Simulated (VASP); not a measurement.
Here is a VASP 6.6.1 calculation.

Contents of INCAR:

```
PREC = Accurate
ENCUT = 520
EDIFF = 1E-7
ISMEAR = 0
SIGMA = 0.15
LREAL = F
LASPH = T
NELM = 60
ALGO = Fast
ISIF = 2
LWAVE = F
LCHARG = F
GGA = PE
NBANDS = 20
```

Contents of KPOINTS:

```
Automatic mesh
0
Gamma
  18 18 10
```

File POSCAR:

```
Ta2N
1.0
    3.1011400595      0.0000000000      0.0000000000
   -1.5505700297      2.6856660722      0.0000000000
    0.0000000000      0.0000000000      4.8818900388
Ta N
2 1
Direct
    0.6666666667      0.3333333333      0.7447861099
    0.3333333333      0.6666666667      0.2549760447
    0.0000000000      0.0000000000      0.0030725805
```

Potentials or basis: VASP PAW PBE potentials, release 64 (Ta_pv, N).

The run is started by

```sh
$ cat potpaw_PBE.64/Ta_pv/POTCAR potpaw_PBE.64/N/POTCAR > POTCAR
$ mpirun -np 1 vasp_std > vasp.out
```

Question: Predict the pressure.

Answer: 0.5 GPa.

Question: What does it give for the band gap on the k mesh?

Answer: Zero (an odd number of electrons rules out a gap without spin polarisation).

Question: Estimate the largest force.

Answer: 0.234 eV/Å.

Forces on the atoms (eV/Å):
```
Ta   0.000  0.000  0.077
Ta   0.000  0.000  0.157
N    0.000  0.000 -0.234
```

Caveat: the cell differs from its parent crystal (atoms displaced along a vibrational mode); spin-orbit coupling is left out, which moves the levels of the heavy elements.

Time and hardware: the PBE single point behind this (3 atoms in its input) took 4.5 min on one MPI rank of virtual AMD Turin. The host was shared, so the time is rough.
